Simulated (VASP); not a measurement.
# MoS2 in VASP: single point with PBE

Aim: the single point of MoS2 with PBE.

Program: VASP 6.6.1. These are calculated values, not measurements. Logs are shortened: lines on timing, memory, paths and dates and some standing lists are left out, and cuts for length are marked.

### Step 1. The cell of the first run

The cell holds a slab with vacuum, 3 atoms: a = 3.171 Å, b = 3.171 Å, c = 16.058 Å, α = 90.00°, β = 90.00°, γ = 120.00°.

### Step 2. Single point, PBE

File INCAR:

```
PREC = Accurate
ENCUT = 400
EDIFF = 1E-6
ISMEAR = 0
SIGMA = 0.05
LREAL = False
LASPH = True
NELM = 120
ALGO = Normal
ISIF = 2
LWAVE = False
LCHARG = False
GGA = PE
NBANDS = 20
GGA_COMPAT = False
NELMDL = -8
```

File KPOINTS:

```
Automatic mesh
0
Gamma
  24 24 1
```

File POSCAR:

```
MoS2
1.0
    3.1710014900      0.0000000000      0.0000000000
   -1.5855007500      2.7461678500      0.0000000000
    0.0000000000      0.0000000000     16.0575000000
Mo S
1 2
Direct
    0.0000000000      0.0000000000      0.5000000000
    0.6666666700      0.3333333300      0.5952047300
    0.3333333300      0.6666666700      0.4047952700
```

Potentials or basis: VASP PAW PBE potentials, release 64 (Mo_sv, S).

Started as:

```
cat potpaw_PBE.64/Mo_sv/POTCAR potpaw_PBE.64/S/POTCAR > POTCAR
mpirun -np 1 vasp_std > vasp.out
```

OUTCAR:

```text
PREC = Accurate
   ENCUT = 400
   EDIFF = 1E-6
   ISMEAR = 0
   LREAL = False
   LASPH = True
   NELM = 120
   ISIF = 2
   GGA = PE
   NELMDL = -8

 ion  position               nearest neighbor table
   1  0.000  0.000  0.500-   2 2.39   3 2.39   2 2.39   3 2.39   2 2.39   3 2.39
   2  0.667  0.333  0.595-   1 2.39   1 2.39   1 2.39
   3  0.333  0.667  0.405-   1 2.39   1 2.39   1 2.39

  LATTYP: Found a hexagonal cell.
 ALAT       =     3.1710014900
 C/A-ratio  =     5.0638576017

  Lattice vectors:

 A1 = (   3.1710014900,   0.0000000000,   0.0000000000)
 A2 = (  -1.5855007500,   2.7461678500,   0.0000000000)
 A3 = (   0.0000000000,   0.0000000000,  16.0575000000)

Analysis of symmetry for initial positions (statically):
=====================================================================
 Subroutine PRICEL returns:
 Original cell was already a primitive cell.

 Routine SETGRP: Setting up the symmetry group for a
 hexagonal supercell.

 Subroutine GETGRP returns: Found 12 space group operations
 (whereof 12 operations were pure point group operations)
 out of a pool of 24 trial point group operations.

The static configuration has the point symmetry D_3d.

Analysis of symmetry for dynamics (positions and initial velocities):
=====================================================================
 Subroutine PRICEL returns:
 Original cell was already a primitive cell.

 Routine SETGRP: Setting up the symmetry group for a
 hexagonal supercell.

 Subroutine GETGRP returns: Found 12 space group operations
 (whereof 12 operations were pure point group operations)
 out of a pool of 24 trial point group operations.

The dynamic configuration has the point symmetry D_3d.

 Subroutine INISYM returns: Found 12 space group operations
 (whereof 12 operations are pure point group operations),
 and found     1 'primitive' translations

----------------------------------------------------------------------------------------

                                     Primitive cell

  volume of cell :     139.8304

  direct lattice vectors                    reciprocal lattice vectors
     3.171001490  0.000000000  0.000000000     0.315357783  0.182071901  0.000000000
    -1.585500750  2.746167850  0.000000000     0.000000000  0.364143801  0.000000000
     0.000000000  0.000000000 16.057500000     0.000000000  0.000000000  0.062276195

  length of vectors
[... 82 lines left out ...]
   ENCUT  =  400.0 eV  29.40 Ry    5.42 a.u.   5.17  5.17 26.19*2*pi/ulx,y,z
   NELM   =    120;   NELMIN=  2; NELMDL= -8     # of ELM steps
   EDIFF  = 0.1E-05   stopping-criterion for ELM
   LREAL  =      F    real-space projection
   EDIFFG = 0.1E-04   stopping-criterion for IOM
   NSW    =      0    number of steps for IOM
   IBRION =     -1    ionic relax: 0-MD 1-quasi-New 2-CG
   NFREE  =      0    steps in history (QN), initial steepest desc. (CG)
   ISIF   =      2    stress and relaxation
   ISYM   =      2    0-nonsym 1-usesym 2-fastsym
   POTIM  = 0.5000    time-step for ionic-motion
   TEBEG  =    0.0;   TEEND  =   0.0 temperature during run
   PSTRESS=    0.0 pullay stress
   NELECT =      26.0000    total number of electrons
   NUPDOWN=      -1.0000    fix difference up-down
   EMIN   =  10.00;   EMAX   =-10.00  energy-range for DOS
   EFERMI =   0.00;   METHOD = LEGACY
   ISMEAR =     0;   SIGMA  =   0.05  broadening in eV -4-tet -1-fermi 0-gaus
   EFERMI_NEDOS =   21; number of points for ismear=-14 and -15
   IALGO  =     38    algorithm
   IMIX   =      4    mixing-type and parameters
     AMIX     =   0.40;   BMIX     =  1.00
     AMIX_MAG =   1.60;   BMIX_MAG =  1.00
  volume/ion in A,a.u.               =      46.61       314.54
  Fermi-wavevector in a.u.,A,eV,Ry     =   0.934398  1.765757 11.879254  0.873101
  Thomas-Fermi vector in A             =   2.061199
   LORBIT       =      0    0 simple, 1 ext, 2 COOP (PROOUT), +10 PAW based schemes
   GGA     = PE    functional components
   LHFCALC =     F    Hartree Fock is set to
   AEXX    =    0.0000 exact exchange contribution
   IVDW    =     0    specifies the selected vdW correction
   LEPSILON=     F    determine dielectric tensor
   LRPA    =     F    only Hartree local field effects (RPA)
 non-spin polarized calculation
 Gauss-broadening in eV      SIGMA  =   0.05
  energy-cutoff  :      400.00
  volume of cell :      139.83
 maximum number of plane-waves:      2565
 NGX is ok and might be reduce to    24

 number of electron      25.9999999 magnetization

 Free energy of the ion-electron system (eV)
  ---------------------------------------------------
  ext. energy  EPLUGINS =         0.00000000
  ---------------------------------------------------
  free energy    TOTEN  =       -20.94094547 eV

  energy without entropy =      -20.93926250  energy(sigma->0) =      -20.94010399

 E-fermi :  -0.1335     XC(G=0):  -4.7461

 val. band max:       -0.1373332798   @ k =   0.0833  -0.0000   0.0000
 cond. band min:      -0.0533971837   @ k =   0.0833  -0.0000   0.0000
 fundamental gap:      0.0839360962
 Fermi energy:        -0.1334527649

 k-point     1 :       0.0000    0.0000    0.0000
  band No.  band energies     occupation
      1     -61.9518      2.00000
      2     -36.0157      2.00000
      3     -35.9568      2.00000
      4     -35.9568      2.00000
      5     -15.2046      2.00000
      6     -13.8980      2.00000
[... 541 lines left out ...]
     19       6.2238      0.00000
     20       7.1894      0.00000

 [... further k-points ...]

------------------------ aborting loop because EDIFF is reached ----------------------------------------

  FORCE on cell =-STRESS in cart. coord.  units (eV):
  Direction    XX          YY          ZZ          XY          YZ          ZX
  --------------------------------------------------------------------------------------
  -------------------------------------------------------------------------------------
  Total        2.0126773      2.0126773      3.0894963     -0.0000000      0.0000000     -0.0000000
  in kB       23.0612729     23.0612730     35.3994740     -0.0000000      0.0000000     -0.0000000
  external PRESSURE =      27.1740066 kB  Pullay stress =       0.0000000 kB

 VOLUME and BASIS-vectors are now :
 -----------------------------------------------------------------------------
  energy-cutoff  :      400.00
  volume of cell :      139.83
      direct lattice vectors                 reciprocal lattice vectors
     3.171001490  0.000000000  0.000000000     0.315357783  0.182071901  0.000000000
    -1.585500750  2.746167850  0.000000000     0.000000000  0.364143801  0.000000000
     0.000000000  0.000000000 16.057500000     0.000000000  0.000000000  0.062276195

 POSITION                                       TOTAL-FORCE (eV/Angst)
 -----------------------------------------------------------------------------------
      0.00000      0.00000      8.02875        -0.000000      0.000000      0.000000
      1.58550      0.91539      9.55750         0.000000      0.000000      1.050711
     -0.00000      1.83078      6.50000        -0.000000      0.000000     -1.050711
 -----------------------------------------------------------------------------------
    total drift:                                0.000000      0.000000      0.000000

  FREE ENERGIE OF THE ION-ELECTRON SYSTEM (eV)
  ---------------------------------------------------
  free  energy   TOTEN  =       -20.9409454707 eV

  energy  without entropy=      -20.9392625029  energy(sigma->0) =      -20.94010399
```

OSZICAR:

```text
N       E                     dE             d eps       ncg     rms          rms(c)
DAV:   1     0.137330983704E+03    0.13733E+03   -0.12802E+04  3176   0.877E+02
DAV:   2    -0.136434184540E+02   -0.15097E+03   -0.14749E+03  3216   0.228E+02
DAV:   3    -0.223441342779E+02   -0.87007E+01   -0.85783E+01  3184   0.485E+01
[... 17 lines left out ...]
DAV:  21    -0.209409131196E+02   -0.50222E-04   -0.19978E-06  2400   0.616E-03    0.287E-03
DAV:  22    -0.209409410892E+02   -0.27970E-04   -0.17737E-06  2156   0.488E-03    0.933E-04
DAV:  23    -0.209409442167E+02   -0.31275E-05   -0.13790E-07  2108   0.164E-03    0.570E-04
DAV:  24    -0.209409452478E+02   -0.10312E-05   -0.40938E-08  1816   0.774E-04    0.318E-04
DAV:  25    -0.209409454707E+02   -0.22287E-06   -0.12157E-08  1716   0.448E-04
   1 F= -.20940945E+02 E0= -.20940104E+02  d E =-.168297E-02
```

It took 1.8 min on 1 thread of Intel Xeon (Emerald Rapids), shared host; peak memory 0.28 GiB.

Results:

```yaml
Free_energy: -20.9409 eV
Largest_force: 1.051 eV/Å
Band_gap_on_the_k_mesh: zero (bands 13 and 14 overlap by 0.89 eV)
```

Forces in eV/Å, atoms in the order of the input:
```
Mo   0.000  0.000  0.000
S    0.000  0.000  1.051
S    0.000  0.000 -1.051
```

Levels at points of the mesh, in eV from the Fermi level:
| k point | band 10 | band 11 | band 12 | band 13 | band 14 | band 15 | band 16 | band 17 |
| --- | --- | --- | --- | --- | --- | --- | --- | --- |
| (0.00, 0.00, 0.00) | -2.98 | -1.07 | -1.07 | -0.81 | -0.33 | -0.33 | 3.42 | 3.42 |
| (0.50, 0.00, 0.00) | -4.34 | -2.91 | -2.09 | -1.74 | 1.00 | 1.82 | 3.62 | 4.49 |

Caveat: there is no dipole correction, which matters where the two faces differ.

The gap in the log of VASP goes by the Fermi energy; the results here count the filled bands.